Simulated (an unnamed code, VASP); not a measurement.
**CsBr: VASP beside the unnamed code**

Contents of INCAR:

```
SYSTEM = CsBr
PREC = Accurate ; ENCUT = 500
EDIFF = 1E-6 ; ISMEAR = 0
SIGMA = 0.01 ; LREAL = .FALSE.
LASPH = .TRUE. ; NELM = 200
ALGO = Normal ; ISIF = 2
LWAVE = .FALSE. ; LCHARG = .TRUE.
LNONCOLLINEAR = .TRUE. ; MAGMOM = 0 0 0 0 0 0
LORBIT = 11 ; LSORBIT = .TRUE.
GGA_COMPAT = .FALSE. ; LORBMOM = .TRUE.
GGA = PS ; LVHAR = .TRUE.
NBANDS = 28
```

File KPOINTS:

```
Automatic mesh
0
G
  6 6 6
  0 0 0
```

Contents of POSCAR:

```
CsBr
1.0
    4.2401720674      0.0000000000      0.0000000000
    0.0000000000      4.2401720674      0.0000000000
    0.0000000000      0.0000000000      4.2189712071
Cs Br
1 1
Direct
    0.0000000000      0.0000000000      0.0000000000
    0.5000000000      0.5000000000      0.5000000000
```

Input for the unnamed code:

```yaml
crystal:
  lattice:
    - [4.24017206741, 0.0, 0.0]
    - [0.0, 4.24017206741, 0.0]
    - [0.0, 0.0, 4.21897120707]
  atoms:
    - { symbol: Cs, position: [0.0, 0.0, 0.0] }
    - { symbol: Br, position: [0.5, 0.5, 0.5] }
kpoints:
  mp_grid: { grid: [6, 6, 6] }
scf:
  occupations: { method: fixed }
  convergence: { dr2_threshold: 1.0e-10 }
hamiltonian:
  xc: pbesol
  pseudopotentials: { kind: all_electron, lapw: { basis_error: 0.0005 } }
magnetization:
  noncollinear: true
  spin_orbit: true
output:
  forces: true
  stress: true
  eigenstates:
    kpoints:
      - [0.0, 0.0, 0.0]
      - [0.0, 0.5, 0.5]
      - [0.5, 0.0, 0.5]
      - [0.5, 0.5, 0.0]
      - [-0.5, -0.5, -0.5]
      - [0.0, -0.5, 0.0]
      - [0.0, 0.0, -0.5]
      - [-0.5, 0.0, 0.0]
  eigenvalues: true
```

Change from the starting cell: z stretched by -0.5 %, x and y held.

Alike in both runs: task single point; functional PBEsol; k mesh 6 × 6 × 6; non-collinear spin, spin-orbit coupling.

|  | VASP | unnamed code |
| --- | --- | --- |
| version | VASP 6.6.1 | unnamed code |
| potentials or method | VASP PAW PBE potentials, release 64 (Cs_sv, Br), cutoff 500 eV | all-electron LAPW |
| occupations | gaussian, width 0.01 eV | fixed |

VASP gave:

| Item | Value |
| --- | --- |
| pressure (GPa) | 0.2 |
| traceless stress, the component that is largest in VASP (GPa) | 0.08 |

Question: Estimate the unnamed code's values.

Answer: Pressure (GPa): 0.1; traceless stress, the component that is largest in VASP (GPa): 0.08.

VASP's potentials were made for PBE, not for PBEsol. The unnamed code ran all-electron here, and VASP with PAW potentials.

Run times:

|  | VASP | unnamed code |
| --- | --- | --- |
| wall time | not given | 84 s |
| run on | 1 core | 1 thread |
| processor | virtual AMD Turin | Arm Neoverse V2 |
| launch command | `mpirun -np 1 vasp_ncl > vasp.out` | `dft run input.yaml --threads 1 --pin off --max-ram 3072MiB --backend cpu --events-out ev --progress --plain --runs-dir out` |

Each time is that of a single run on a shared host, so it is rough. A run may also have computed things that aren't shown. The unnamed code was a development build.
